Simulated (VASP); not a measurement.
# FeO (P6_3mc) in VASP: single point with LDA+U

Aim: the single point of FeO with LDA+U.

Everything below comes from runs of VASP 6.6.1. Logs are shortened: lines on timing, memory, paths and dates and some standing lists are left out, and cuts for length are marked.

## (1) The cell of the first run

It takes space group P6_3mc (No. 186, hexagonal). Conventional cell: a = 3.365 Å, b = 3.365 Å, c = 5.511 Å, α = 90.00°, β = 90.00°, γ = 120.00°. Within 2.7 Å of Fe (site symmetry 3m) lie 4 O at 2.06 to 2.07 Å. Within 2.7 Å of O (site symmetry 3m) lie 4 Fe at 2.06 to 2.07 Å.

## (2) Single point, LDA+U, non-collinear spin, twin_end start, moments held on the sites

INCAR reads:

```
PREC     = Accurate       # precision mode
ENCUT    = 600            # plane-wave cutoff, eV
EDIFF    = 1E-6           # SCF threshold, eV
ISMEAR   = 0              # smearing method
SIGMA    = 0.05           # smearing width, eV
LREAL    = F              # projectors in reciprocal space
LASPH    = T              # aspherical terms in the spheres
NELM     = 200            # most SCF steps
ALGO     = Normal         # electronic algorithm
ISIF     = 2              # what is computed and relaxed
LWAVE    = F              # write WAVECAR
LCHARG   = F              # write CHGCAR
LNONCOLLINEAR= T              # non-collinear magnetism
MAGMOM   = 0 0 3.24 0 0 3.24 0 0 0.2 0 0 0.2 # initial moments
LORBIT   = 11             # projections on sites
I_CONSTRAINED_M= 2            
LAMBDA   = 10           
M_CONSTR = 1.732 1.732 1.732 1.732 1.732 1.732 0 0 0 0 0 0
RWIGS    = 1.32 0.66    
ISYM     = -1           
AMIX     = 0.2          
BMIX     = 1E-4         
AMIX_MAG = 0.8          
BMIX_MAG = 1E-4         
LMAXMIX  = 4              # l up to which the mixer works
LDAU     = T              # DFT+U
LDAUTYPE = 1            
LDAUL    = 2 -1           # shell
LDAUU    = 8 0            # U, eV
LDAUJ    = 0.7 0        
LDAUPRINT= 1            
GGA      = CA             # functional
NBANDS   = 42             # bands
GGA_COMPAT= F            
KPAR     = 4
```

KPOINTS reads:

```
regular mesh
0
Gamma
  6 6 4
```

POSCAR reads:

```
FeO
1.0
    3.3652081000      0.0000000000      0.0000000000
   -1.6826040500      2.9143557000      0.0000000000
    0.0000000000      0.0000000000      5.5114339000
Fe O
2 2
Direct
    0.6666666667      0.3333333333      0.0000000000
    0.3333333333      0.6666666667      0.5000000000
    0.6666666667      0.3333333333      0.6252000000
    0.3333333333      0.6666666667      0.1252000000
```

Potentials or basis: VASP PAW LDA potentials, release 64 (Fe, O).

Launch:

```bash
> cat potpaw_LDA.64/Fe/POTCAR potpaw_LDA.64/O/POTCAR > POTCAR
> mpirun -np 4 vasp_ncl > vasp.out
```

OUTCAR:

```text
PREC = Accurate
   ENCUT = 600
   EDIFF = 1E-6
   ISMEAR = 0
   LREAL = F
   LASPH = T
   NELM = 200
   ISIF = 2
   LNONCOLLINEAR = T
   LORBIT = 11
   ISYM = -1
   AMIX = 0.2
   AMIX_MAG = 0.8
   GGA = CA

 ion  position               nearest neighbor table
   1  0.667  0.333  0.000-   4 2.06   4 2.06   4 2.06   3 2.07
   2  0.333  0.667  0.500-   3 2.06   3 2.06   3 2.06   4 2.07
   3  0.667  0.333  0.625-   2 2.06   2 2.06   2 2.06   1 2.07
   4  0.333  0.667  0.125-   1 2.06   1 2.06   1 2.06   2 2.07

IMPORTANT INFORMATION: All symmetrisations will be switched off!
NOSYMM: (Re-)initialisation of all symmetry stuff for point group C_1.

----------------------------------------------------------------------------------------

                                     Primitive cell

  volume of cell :      54.0529

  direct lattice vectors                    reciprocal lattice vectors
     3.365208100  0.000000000  0.000000000     0.297158443  0.171564507  0.000000000
    -1.682604050  2.914355700  0.000000000     0.000000000  0.343129015  0.000000000
     0.000000000  0.000000000  5.511433900     0.000000000  0.000000000  0.181440986

  length of vectors
     3.365208100  3.365208097  5.511433900     0.343129014  0.343129015  0.181440986

  position of ions in fractional coordinates (direct lattice)
     0.666666667  0.333333333  0.000000000
     0.333333333  0.666666667  0.500000000
     0.666666667  0.333333333  0.625200000
     0.333333333  0.666666667  0.125200000

  ion indices of the primitive-cell ions
   primitive index   ion index
                 1           1
                 2           2
                 3           3
                 4           4

----------------------------------------------------------------------------------------

 KPOINTS: regular mesh

Automatic generation of k-mesh.
 Grid dimensions read from file:
 generate k-points for:    6    6    4

 Generating k-lattice:

  Cartesian coordinates                     Fractional coordinates (reciprocal lattice)
     0.049526407  0.028594085  0.000000000     0.166666667  0.000000000  0.000000000
     0.000000000  0.057188169  0.000000000     0.000000000  0.166666667  0.000000000
     0.000000000  0.000000000  0.045360246     0.000000000  0.000000000  0.250000000

  Length of vectors
     0.057188169  0.057188169  0.045360246

  Shift w.r.t. Gamma in fractional coordinates (k-lattice)
     0.000000000  0.000000000  0.000000000

 Subroutine IBZKPT returns following result:
 ===========================================

 Found    144 irreducible k-points:

 Following reciprocal coordinates:
[... 128 lines left out ...]
  o =  0.9855  v =  0.3888  0.1169  0.0003 -0.5563 -0.0821  0.1423 -0.1237  0.0001 -0.2038  0.0861      0.0000  0.4550  0.0001  0.0006 -0.3172  0.1423  0.2093  0.0001 -0.2034 -0.1461
  o =  0.9856  v =  0.3330 -0.1369  0.0002 -0.4660  0.0972  0.1219  0.1457  0.0001 -0.1702 -0.1044      0.0000 -0.5350 -0.0001 -0.0010  0.3824  0.1219 -0.2459  0.0001 -0.1710  0.1756
  o =  1.0110  v = -0.4727 -0.0542  0.0053 -0.3381 -0.0759 -0.1730  0.1216  0.0030 -0.1237  0.1703      0.0000 -0.3865 -0.0028  0.0000 -0.5412 -0.1730 -0.1613  0.0009 -0.1237 -0.2258
  o =  1.0112  v = -0.5506  0.0463  0.0076 -0.3843  0.0659 -0.2015 -0.1037  0.0016 -0.1406 -0.1486      0.0000  0.3295  0.0033 -0.0002  0.4718 -0.2015  0.1376  0.0040 -0.1407  0.1968
  o =  1.0156  v = -0.0073  0.0026 -0.8854 -0.0056  0.0034 -0.0027  0.0008 -0.2990 -0.0020  0.0010      0.0000  0.0003 -0.0684 -0.0001  0.0006 -0.0027  0.0011 -0.3491 -0.0021  0.0015

atom =   2  type =  1  l = 2

 onsite density matrix

spin component  1

  0.8371  0.0000 -0.0002 -0.0496  0.0002      0.0000 -0.0000 -0.0001  0.0000  0.0002
  0.0000  0.8284 -0.0001 -0.0002 -0.0496      0.0000 -0.0000  0.0000  0.0002  0.0000
 -0.0002 -0.0001  0.8159  0.0002  0.0001      0.0001 -0.0000 -0.0000 -0.0001  0.0000
 -0.0496 -0.0002  0.0002  0.8285 -0.0000     -0.0000 -0.0002  0.0001  0.0000 -0.0001
  0.0002 -0.0496  0.0001 -0.0000  0.8373     -0.0002 -0.0000 -0.0000  0.0001 -0.0000
[... 19 lines left out ...]
  0.3851  0.0000 -0.0007 -0.1523  0.0006      0.0000 -0.0001 -0.0003  0.0000  0.0008
  0.0000  0.3758 -0.0003 -0.0007 -0.1523      0.0001 -0.0000  0.0001  0.0006  0.0000
 -0.0007 -0.0003  0.2703  0.0007  0.0003      0.0003 -0.0001  0.0000 -0.0003  0.0001
 -0.1523 -0.0007  0.0007  0.3763 -0.0000     -0.0000 -0.0006  0.0003  0.0000 -0.0002
  0.0006 -0.1523  0.0003 -0.0000  0.3856     -0.0008 -0.0000 -0.0001  0.0002  0.0000

 occupancies and eigenvectors

  o =  0.0252  v =  0.2013  0.1459  0.0000  0.2077  0.1413 -0.2749  0.0890 -0.0003 -0.2835  0.0866      0.0000  0.2110 -0.0002  0.0002  0.2047 -0.2749 -0.4876  0.0002 -0.2839 -0.4726
  o =  0.0254  v =  0.2504 -0.1174 -0.0001  0.2549 -0.1154 -0.3420 -0.0717 -0.0002 -0.3486 -0.0696      0.0000 -0.1699 -0.0002 -0.0002 -0.1664 -0.3420  0.3924  0.0005 -0.3479  0.3849
  o =  0.0706  v = -0.0015 -0.0004 -0.3966  0.0012  0.0004  0.0020  0.0001  0.2244 -0.0011  0.0001      0.0000 -0.0003 -0.2324  0.0003  0.0005  0.0020  0.0010  0.8592 -0.0020 -0.0012
  o =  0.4048  v =  0.2235 -0.0035 -0.0013 -0.2193  0.0045 -0.3053  0.3262  0.0003  0.2982 -0.3348      0.0000  0.2353 -0.0011 -0.0010 -0.2406 -0.3053 -0.3167  0.0033  0.3008  0.3224
  o =  0.4054  v = -0.2412 -0.0033  0.0011  0.2348  0.0023  0.3294  0.3021 -0.0015 -0.3221 -0.3103      0.0000  0.2179  0.0000 -0.0010 -0.2249  0.3294 -0.2930 -0.0015 -0.3193  0.3041
  o =  0.9855  v =  0.3318  0.4783  0.0000  0.4719  0.3369  0.1214  0.0742  0.0000  0.1729  0.0523      0.0000  0.2756 -0.0000 -0.0003  0.1941  0.1214  0.2759  0.0000  0.1726  0.1943
  o =  0.9856  v =  0.3900 -0.4079 -0.0002  0.5511 -0.2888  0.1428 -0.0631 -0.0000  0.2018 -0.0449      0.0000 -0.2354 -0.0001 -0.0001 -0.1662  0.1428 -0.2355 -0.0001  0.2017 -0.1665
  o =  1.0111  v =  0.6299  0.1793  0.0058 -0.4450 -0.2525  0.2306 -0.0006  0.0004 -0.1629  0.0010      0.0000  0.1810  0.0046 -0.0001 -0.2552  0.2306  0.1319  0.0038 -0.1629 -0.1858
  o =  1.0111  v =  0.3601 -0.3126  0.0000 -0.2532  0.4442  0.1318  0.0011 -0.0001 -0.0929 -0.0013      0.0000 -0.3155  0.0003  0.0006  0.4476  0.1318 -0.2299  0.0001 -0.0925  0.3264
  o =  1.0156  v = -0.0053 -0.0014  0.6892  0.0039  0.0018 -0.0019  0.0001  0.0473  0.0014 -0.0001      0.0000 -0.0016  0.5600 -0.0001  0.0021 -0.0019 -0.0011  0.4572  0.0014  0.0014

 number of electron      27.9999997 magnetization       4.7956087      4.7955931      4.7956031

 Free energy of the ion-electron system (eV)
  ---------------------------------------------------
  ext. energy  EPLUGINS =         0.00000000
  ---------------------------------------------------
  free energy    TOTEN  =       -25.17027270 eV

  energy without entropy =      -25.16669495  energy(sigma->0) =      -25.16848383

 E-fermi :   4.7496     XC(G=0): -10.8702

 val. band max:        4.7473042181   @ k =   0.0000   0.0000   0.5000
 cond. band min:       4.7497273533   @ k =  -0.3333  -0.3333  -0.2500
 fundamental gap:      0.0024231352
 Fermi energy:         4.7496019748

 k-point     1 :       0.0000    0.0000    0.0000
  band No.  band energies     occupation
      1     -15.6386      1.00000
      2     -15.3375      1.00000
      3     -15.3038      1.00000
      4     -14.7836      1.00000
      5      -7.0754      1.00000
      6      -6.4266      1.00000
[... 1021 lines left out ...]
     39       8.5614      0.00000
     40       8.9020      0.00000

 [... further k-points ...]

 [bands above 40 left out]

------------------------ aborting loop because EDIFF is reached ----------------------------------------

  FORCE on cell =-STRESS in cart. coord.  units (eV):
  Direction    XX          YY          ZZ          XY          YZ          ZX
  --------------------------------------------------------------------------------------
  -------------------------------------------------------------------------------------
  Total       -4.1512552     -4.1496895     -1.6268990      0.0000997     -0.0012375      0.0034772
  in kB     -123.0469709   -123.0005633    -48.2227627      0.0029549     -0.0366806      0.1030672
  external PRESSURE =     -98.0900990 kB  Pullay stress =       0.0000000 kB

 VOLUME and BASIS-vectors are now :
 -----------------------------------------------------------------------------
  energy-cutoff  :      600.00
  volume of cell :       54.05
      direct lattice vectors                 reciprocal lattice vectors
     3.365208100  0.000000000  0.000000000     0.297158443  0.171564507  0.000000000
    -1.682604050  2.914355700  0.000000000     0.000000000  0.343129015  0.000000000
     0.000000000  0.000000000  5.511433900     0.000000000  0.000000000  0.181440986

 POSITION                                       TOTAL-FORCE (eV/Angst)
 -----------------------------------------------------------------------------------
      1.68260      0.97145      0.00000        -0.002086      0.001165      0.152137
     -0.00000      1.94290      2.75572        -0.001781      0.000794      0.152175
      1.68260      0.97145      3.44575         0.001833     -0.000821     -0.152100
     -0.00000      1.94290      0.69003         0.002034     -0.001138     -0.152212
 -----------------------------------------------------------------------------------
    total drift:                                0.000214     -0.000075     -0.065306

  FREE ENERGIE OF THE ION-ELECTRON SYSTEM (eV)
  ---------------------------------------------------
  free  energy   TOTEN  =       -25.1702727018 eV

  energy  without entropy=      -25.1666949524  energy(sigma->0) =      -25.16848383

 total charge

# of ion       s       p       d       tot
------------------------------------------
    1        0.352   0.397   5.918   6.667
    2        0.352   0.397   5.918   6.667
    3        1.546   3.416   0.000   4.962
    4        1.546   3.416   0.000   4.961
--------------------------------------------------
tot          3.795   7.626  11.836  23.257

 magnetization (x)

# of ion       s       p       d       tot
------------------------------------------
    1        0.022   0.019   2.350   2.390
    2        0.022   0.019   2.350   2.390
    3        0.003   0.042   0.000   0.045
    4        0.003   0.042   0.000   0.045
--------------------------------------------------
tot          0.049   0.121   4.700   4.870

 magnetization (y)

# of ion       s       p       d       tot
------------------------------------------
    1        0.022   0.019   2.350   2.390
    2        0.022   0.019   2.350   2.390
    3        0.003   0.042   0.000   0.045
    4        0.003   0.042   0.000   0.045
--------------------------------------------------
tot          0.049   0.121   4.700   4.870

 magnetization (z)

# of ion       s       p       d       tot
------------------------------------------
    1        0.022   0.019   2.350   2.390
    2        0.022   0.019   2.350   2.390
    3        0.003   0.042   0.000   0.045
    4        0.003   0.042   0.000   0.045
--------------------------------------------------
tot          0.049   0.121   4.700   4.870
```

It took 36 min on 4 MPI ranks of Intel Xeon Platinum 8259CL at 2.50GHz (Skylake/Cascade Lake), shared host; peak memory 0.71 GiB.

What came out:

| Property | Result |
| --- | --- |
| Free energy | -25.1703 eV |
| Largest force | 0.152 eV/Å |
| Band gap on the k mesh | zero (bands 28 and 29 overlap by 0.44 eV) |
| Net moment | 8.31 μB per cell |
| Valence electrons inside the program's atomic spheres | Fe 6.67; O 4.96 |

Forces in eV/Å, atoms in the order of the input:
```
Fe  -0.002  0.001  0.152
Fe  -0.002  0.001  0.152
O    0.002 -0.001 -0.152
O    0.002 -0.001 -0.152
```

Moments on the atoms (μB; x, y, z):
```
Fe  2.39 2.39 2.39
Fe  2.39 2.39 2.39
O   0.04 0.04 0.04
O   0.04 0.04 0.04
```

Caveat: moments held by a penalty.
